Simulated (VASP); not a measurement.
# Co2O (Pnnm) in VASP: single point with r2SCAN+U

Aim: the single point of Co2O with r2SCAN+U.

Program: VASP 6.6.1. These are calculated values, not measurements. Logs are shortened: lines on timing, memory, paths and dates and some standing lists are left out, and cuts for length are marked.

## (1) The cell of the first run

Symmetry: Pnnm, No. 58, orthorhombic system. The conventional cell has a = 4.272 Å, b = 4.529 Å, c = 2.806 Å, α = 90.00°, β = 90.00°, γ = 90.00°. Co (site symmetry m) has 3 O at 1.85 to 1.91 Å and 12 Co at 2.58 to 2.81 Å within 2.9 Å. O (site symmetry 2/m) has 6 Co at 1.85 to 1.91 Å within 2.5 Å.

## (2) Single point, r2SCAN+U

File POSCAR:

```
Co2O
1.0
    2.8058730000      0.0000000000      0.0000000000
    0.0000000000      4.5287290000      0.0000000000
    0.0000000000      0.0000000000      4.2717900000
Co O
4 2
Direct
    0.0000000000      0.3250000000      0.2610000000
    0.5000000000      0.1750000000      0.7610000000
    0.0000000000      0.6750000000      0.7390000000
    0.5000000000      0.8250000000      0.2390000000
    0.0000000000      0.0000000000      0.0000000000
    0.5000000000      0.5000000000      0.5000000000
```

File INCAR.step1:

```
ALGO     = All            # electronic algorithm
EDIFF    = 1E-5           # SCF threshold, eV
ENCUT    = 880            # plane-wave cutoff, eV
GGA      = PE             # functional
GGA_COMPAT= False        
ISEARCH  = 1            
ISMEAR   = -1             # smearing method
KPAR     = 4            
LASPH    = True           # aspherical terms in the spheres
LCHARG   = False          # write CHGCAR
LDAU     = True           # DFT+U
LDAUJ    = 0 0          
LDAUL    = 2 -1           # shell
LDAUTYPE = 2            
LDAUU    = 8 0            # U, eV
LMAXMIX  = 4              # l up to which the mixer works
LREAL    = False          # projectors in reciprocal space
LWAVE    = True           # write WAVECAR
NBANDS   = 33             # bands
NELM     = 300            # most SCF steps
PREC     = Accurate       # precision mode
SIGMA    = 0.1            # smearing width, eV
```

File INCAR.step2:

```
ALGO     = All            # electronic algorithm
EDIFF    = 1E-6           # SCF threshold, eV
ENCUT    = 880            # plane-wave cutoff, eV
GGA_COMPAT= False        
ISEARCH  = 1            
ISIF     = 2              # what is computed and relaxed
ISMEAR   = -1             # smearing method
ISTART   = 1            
KPAR     = 4            
LASPH    = True           # aspherical terms in the spheres
LCHARG   = True           # write CHGCAR
LDAU     = True           # DFT+U
LDAUJ    = 0 0          
LDAUL    = 2 -1           # shell
LDAUPRINT= 1            
LDAUTYPE = 2            
LDAUU    = 8 0            # U, eV
LMAXMIX  = 4              # l up to which the mixer works
LMIXTAU  = True         
LREAL    = False          # projectors in reciprocal space
LVHAR    = True         
LWAVE    = False          # write WAVECAR
METAGGA  = R2SCAN         # meta-GGA
NBANDS   = 33             # bands
NELM     = 300            # most SCF steps
PREC     = Accurate       # precision mode
SIGMA    = 0.1            # smearing width, eV
```

File KPOINTS:

```
k-points
0
Gamma
  6 4 4
```

Potentials or basis: VASP PAW PBE potentials, release 64 (Co, O).

On the command line:

```bash
$ cat potpaw_PBE.64/Co/POTCAR potpaw_PBE.64/O/POTCAR > POTCAR
$ cp INCAR.step1 INCAR
$ mpirun -np 4 vasp_std > vasp.out
$ cp INCAR.step2 INCAR
$ mpirun -np 4 vasp_std > vasp.out
```

OUTCAR:

```text
EDIFF = 1E-6
   ENCUT = 880
   ISIF = 2
   ISMEAR = -1
   ISTART = 1
   LASPH = True
   LREAL = False
   METAGGA = R2SCAN
   NELM = 300
   PREC = Accurate

 ion  position               nearest neighbor table
   1  0.000  0.325  0.261-   5 1.85   6 1.91   6 1.91   3 2.58   2 2.64   2 2.64   2 2.64   2 2.64
                             4 2.67   4 2.67   4 2.67   4 2.67   3 2.74
   2  0.500  0.175  0.761-   6 1.85   5 1.91   5 1.91   4 2.58   1 2.64   1 2.64   1 2.64   1 2.64
                             3 2.67   3 2.67   3 2.67   3 2.67   4 2.74
   3  0.000  0.675  0.739-   5 1.85   6 1.91   6 1.91   1 2.58   4 2.64   4 2.64   4 2.64   4 2.64
                             2 2.67   2 2.67   2 2.67   2 2.67   1 2.74
   4  0.500  0.825  0.239-   6 1.85   5 1.91   5 1.91   2 2.58   3 2.64   3 2.64   3 2.64   3 2.64
                             1 2.67   1 2.67   1 2.67   1 2.67   2 2.74
   5  0.000  0.000  0.000-   1 1.85   3 1.85   2 1.91   4 1.91   2 1.91   4 1.91
   6  0.500  0.500  0.500-   2 1.85   4 1.85   3 1.91   1 1.91   1 1.91   3 1.91

  LATTYP: Found a simple orthorhombic cell.
 ALAT       =     2.8058730000
 B/A-ratio  =     1.5224459553
 C/A-ratio  =     1.6140178119

  Lattice vectors:

 A1 = (  -2.8058730000,   0.0000000000,   0.0000000000)
 A2 = (   0.0000000000,   0.0000000000,   4.2717900000)
 A3 = (   0.0000000000,   4.5287290000,   0.0000000000)

Analysis of symmetry for initial positions (statically):
=====================================================================
 Subroutine PRICEL returns:
 Original cell was already a primitive cell.

 Routine SETGRP: Setting up the symmetry group for a
 simple orthorhombic supercell.

 Subroutine GETGRP returns: Found  8 space group operations
 (whereof  4 operations were pure point group operations)
 out of a pool of  8 trial point group operations.

The static configuration has the point symmetry C_2h.
 The point group associated with its full space group is D_2h.

Analysis of symmetry for dynamics (positions and initial velocities):
=====================================================================
 Subroutine PRICEL returns:
 Original cell was already a primitive cell.

 Routine SETGRP: Setting up the symmetry group for a
 simple orthorhombic supercell.

 Subroutine GETGRP returns: Found  8 space group operations
 (whereof  4 operations were pure point group operations)
 out of a pool of  8 trial point group operations.

The dynamic configuration has the point symmetry C_2h.
 The point group associated with its full space group is D_2h.

 Subroutine INISYM returns: Found  8 space group operations
 (whereof  4 operations are pure point group operations),
 and found     1 'primitive' translations

----------------------------------------------------------------------------------------

                                     Primitive cell

  volume of cell :      54.2818

  direct lattice vectors                    reciprocal lattice vectors
     2.805873000  0.000000000  0.000000000     0.356395318  0.000000000  0.000000000
     0.000000000  4.528729000  0.000000000     0.000000000  0.220812506  0.000000000
     0.000000000  0.000000000  4.271790000     0.000000000  0.000000000  0.234093904

  length of vectors
     2.805873000  4.528729000  4.271790000     0.356395318  0.220812506  0.234093904

  position of ions in fractional coordinates (direct lattice)
     0.000000000  0.325000000  0.261000000
     0.500000000  0.175000000  0.761000000
     0.000000000  0.675000000  0.739000000
     0.500000000  0.825000000  0.239000000
     0.000000000  0.000000000  0.000000000
     0.500000000  0.500000000  0.500000000

  ion indices of the primitive-cell ions
[... 62 lines left out ...]
   number of dos      NEDOS =    301   number of ions     NIONS =      6
   total plane-waves  NPLWV =  56448
   dimension x,y,z NGX =    28 NGY =   48 NGZ =   42
   dimension x,y,z NGXF=    56 NGYF=   96 NGZF=   84
   ions per type =               4   2
   NGX,Y,Z   is equivalent  to a cutoff of  16.59, 17.62, 16.35 a.u.
   NGXF,Y,Z  is equivalent  to a cutoff of  33.18, 35.24, 32.69 a.u.
 SYSTEM =  unknown system
   PREC   = accura    normal or accurate (medium, high low for compatibility)
   ISTART =      1    job   : 0-new  1-cont  2-samecut
   ICHARG =      0    charge: 1-file 2-atom 10-const
   ISPIN  =      1    spin polarized calculation?
   LNONCOLLINEAR =      F non collinear calculations
   LSORBIT =      F    spin-orbit coupling
   LASPH  =      T    aspherical Exc in radial PAW
   ENCUT  =  880.0 eV  64.68 Ry    8.04 a.u.   6.79 10.95 10.33*2*pi/ulx,y,z
   NELM   =    300;   NELMIN=  2; NELMDL=  0     # of ELM steps
   EDIFF  = 0.1E-05   stopping-criterion for ELM
   LREAL  =      F    real-space projection
   EDIFFG = 0.1E-04   stopping-criterion for IOM
   NSW    =      0    number of steps for IOM
   IBRION =     -1    ionic relax: 0-MD 1-quasi-New 2-CG
   NFREE  =      0    steps in history (QN), initial steepest desc. (CG)
   ISIF   =      2    stress and relaxation
   ISYM   =      2    0-nonsym 1-usesym 2-fastsym
   POTIM  = 0.5000    time-step for ionic-motion
   TEBEG  =    0.0;   TEEND  =   0.0 temperature during run
   PSTRESS=    0.0 pullay stress
   NELECT =      48.0000    total number of electrons
   NUPDOWN=      -1.0000    fix difference up-down
   EMIN   =  10.00;   EMAX   =-10.00  energy-range for DOS
   EFERMI =   0.00;   METHOD = LEGACY
   ISMEAR =    -1;   SIGMA  =   0.10  broadening in eV -4-tet -1-fermi 0-gaus
   EFERMI_NEDOS =   21; number of points for ismear=-14 and -15
   IALGO  =     58    algorithm
   IMIX   =      4    mixing-type and parameters
     AMIX     =   0.40;   BMIX     =  1.00
     AMIX_MAG =   1.60;   BMIX_MAG =  1.00
  volume/ion in A,a.u.               =       9.05        61.05
  Fermi-wavevector in a.u.,A,eV,Ry     =   1.571341  2.969404 33.594324  2.469113
  Thomas-Fermi vector in A             =   2.672940
   LORBIT       =      0    0 simple, 1 ext, 2 COOP (PROOUT), +10 PAW based schemes
 LDA+U is selected, type is set to LDAUTYPE =  2
   angular momentum for each species LDAUL =     2   -1
   U (eV)           for each species LDAUU =   8.0  0.0
   J (eV)           for each species LDAUJ =   0.0  0.0
   METAGGA = R2SCAN    functional components
   LHFCALC =     F    Hartree Fock is set to
   AEXX    =    0.0000 exact exchange contribution
   IVDW    =     0    specifies the selected vdW correction
   LEPSILON=     F    determine dielectric tensor
   LRPA    =     F    only Hartree local field effects (RPA)
 non-spin polarized calculation
  energy-cutoff  :      880.00
  volume of cell :       54.28
 maximum number of plane-waves:      3248
 NGX is ok and might be reduce to    28
   NGX = 13   NGY = 21   NGZ = 21

atom =   1  type =  1  l = 2

 onsite density matrix

spin component  1
[... 116 lines left out ...]
  o =  0.1113  v =  0.6600  0.0000  0.0000 -0.7512 -0.0000  0.0000  0.0000  0.0000  0.0000  0.0000      0.0000  0.0000  0.0000  0.0000  0.0000  0.0000  0.0000  0.0000  0.0000  0.0000
  o =  0.1113  v =  0.0000  0.0000  0.0000  0.0000  0.0000  0.6600  0.0000  0.0000 -0.7512 -0.0000      0.0000  0.0000  0.0000  0.0000  0.0000  0.0000  0.0000  0.0000  0.0000  0.0000
  o =  0.8776  v =  0.0000 -0.9018 -0.2913 -0.0000  0.3191  0.0000  0.0000  0.0000  0.0000  0.0000      0.0000  0.0000  0.0000  0.0000  0.0000  0.0000  0.0000  0.0000  0.0000  0.0000
  o =  0.8776  v =  0.0000  0.0000  0.0000  0.0000  0.0000  0.0000 -0.9018 -0.2913 -0.0000  0.3191      0.0000  0.0000  0.0000  0.0000  0.0000  0.0000  0.0000  0.0000  0.0000  0.0000
  o =  0.9623  v =  0.0000  0.0000  0.0000  0.0000  0.0000 -0.7512  0.0000  0.0000 -0.6600 -0.0000      0.0000  0.0000  0.0000  0.0000  0.0000  0.0000  0.0000  0.0000  0.0000  0.0000
  o =  0.9623  v = -0.7512  0.0000  0.0000 -0.6600 -0.0000  0.0000  0.0000  0.0000  0.0000  0.0000      0.0000  0.0000  0.0000  0.0000  0.0000  0.0000  0.0000  0.0000  0.0000  0.0000
  o =  0.9683  v =  0.0000 -0.0693  0.8266 -0.0000  0.5585  0.0000  0.0000  0.0000  0.0000  0.0000      0.0000  0.0000  0.0000  0.0000  0.0000  0.0000  0.0000  0.0000  0.0000  0.0000
  o =  0.9683  v =  0.0000  0.0000  0.0000  0.0000  0.0000  0.0000 -0.0693  0.8266 -0.0000  0.5585      0.0000  0.0000  0.0000  0.0000  0.0000  0.0000  0.0000  0.0000  0.0000  0.0000
  o =  0.9975  v =  0.0000  0.0000  0.0000  0.0000  0.0000  0.0000 -0.4265  0.4816  0.0000 -0.7656      0.0000  0.0000  0.0000  0.0000  0.0000  0.0000  0.0000  0.0000  0.0000  0.0000
  o =  0.9975  v =  0.0000 -0.4265  0.4816  0.0000 -0.7656  0.0000  0.0000  0.0000  0.0000  0.0000      0.0000  0.0000  0.0000  0.0000  0.0000  0.0000  0.0000  0.0000  0.0000  0.0000

 number of electron      48.0000002 magnetization

 Free energy of the ion-electron system (eV)
  ---------------------------------------------------
  ext. energy  EPLUGINS =         0.00000000
  ---------------------------------------------------
  free energy    TOTEN  =       -44.58850369 eV

  energy without entropy =      -44.58645596  energy(sigma->0) =      -44.58747982

 E-fermi :  10.2530     XC(G=0): -13.9415

 val. band max:        9.9506258956   @ k =   0.0000   0.0000   0.0000
 cond. band min:      10.4754529697   @ k =   0.0000   0.0000   0.0000
 fundamental gap:      0.5248270741
 Fermi energy:        10.2530351626

 k-point     1 :       0.0000    0.0000    0.0000
  band No.  band energies     occupation
      1     -13.3929      2.00000
      2     -12.5530      2.00000
      3       0.1669      2.00000
      4       0.4469      2.00000
      5       0.7739      2.00000
      6       1.3938      2.00000
[... 853 lines left out ...]
     32      16.7839      0.00000
     33      19.2657      0.00000

 [... further k-points ...]

------------------------ aborting loop because EDIFF is reached ----------------------------------------

  FORCE on cell =-STRESS in cart. coord.  units (eV):
  Direction    XX          YY          ZZ          XY          YZ          ZX
  --------------------------------------------------------------------------------------
  -------------------------------------------------------------------------------------
  Total        9.2392841     15.2318421     13.0937989      0.0000000      0.0000000      0.0000000
  in kB      272.7059820    449.5818533    386.4755380      0.0000000      0.0000000      0.0000000
  external PRESSURE =     369.5877911 kB  Pullay stress =       0.0000000 kB

 VOLUME and BASIS-vectors are now :
 -----------------------------------------------------------------------------
  energy-cutoff  :      880.00
  volume of cell :       54.28
      direct lattice vectors                 reciprocal lattice vectors
     2.805873000  0.000000000  0.000000000     0.356395318  0.000000000  0.000000000
     0.000000000  4.528729000  0.000000000     0.000000000  0.220812506  0.000000000
     0.000000000  0.000000000  4.271790000     0.000000000  0.000000000  0.234093904

 POSITION                                       TOTAL-FORCE (eV/Angst)
 -----------------------------------------------------------------------------------
      0.00000      1.47184      1.11494         0.000000     -0.130892     -0.526430
      1.40294      0.79253      3.25083        -0.000000      0.130892     -0.526430
      0.00000      3.05689      3.15685         0.000000      0.130892      0.526430
      1.40294      3.73620      1.02096         0.000000     -0.130892      0.526430
      0.00000      0.00000      0.00000         0.000000      0.000000      0.000000
      1.40294      2.26436      2.13590         0.000000      0.000000      0.000000
 -----------------------------------------------------------------------------------
    total drift:                                0.000000      0.000000      0.000000

  FREE ENERGIE OF THE ION-ELECTRON SYSTEM (eV)
  ---------------------------------------------------
  free  energy   TOTEN  =       -44.5885036899 eV

  energy  without entropy=      -44.5864580057  energy(sigma->0) =      -44.58748085
```

Wall time 5.1 min (4 MPI ranks of Intel Xeon Platinum 8375C at 2.90GHz (Ice Lake), shared host); peak memory 0.43 GiB.

What came out:

```
Free energy            : -44.5885 eV
Pressure               : 37.0 GPa
Largest force          : 0.542 eV/Å
Band gap on the k mesh : 0.52 eV
```

Forces in eV/Å, atoms in the order of the input:
```
Co   0.000 -0.131 -0.526
Co   0.000  0.131 -0.526
Co   0.000  0.131  0.526
Co   0.000 -0.131  0.526
O    0.000  0.000  0.000
O    0.000  0.000  0.000
```

Stress tensor (GPa, compression positive):
```
27.27  0.00  0.00
 0.00 44.96  0.00
 0.00  0.00 38.65
```

Eigenvalues of the final occupation matrices:
```
    site  spin  trace               eigenvalues
site 1 d     1   3.92  0.11 0.88 0.96 0.97 1.00
site 1 d     2   3.92  0.11 0.88 0.96 0.97 1.00
site 2 d     1   3.92  0.11 0.88 0.96 0.97 1.00
site 2 d     2   3.92  0.11 0.88 0.96 0.97 1.00
site 3 d     1   3.92  0.11 0.88 0.96 0.97 1.00
site 3 d     2   3.92  0.11 0.88 0.96 0.97 1.00
site 4 d     1   3.92  0.11 0.88 0.96 0.97 1.00
site 4 d     2   3.92  0.11 0.88 0.96 0.97 1.00
```

Caveat: the stress differs along the axes, from 27 to 45 GPa; the PAW data sets were made with another functional, which shifts forces and pressure a little; the run has no spin polarisation. Spin polarisation is off, so any magnetic state and its effect on volume and gap are missing.
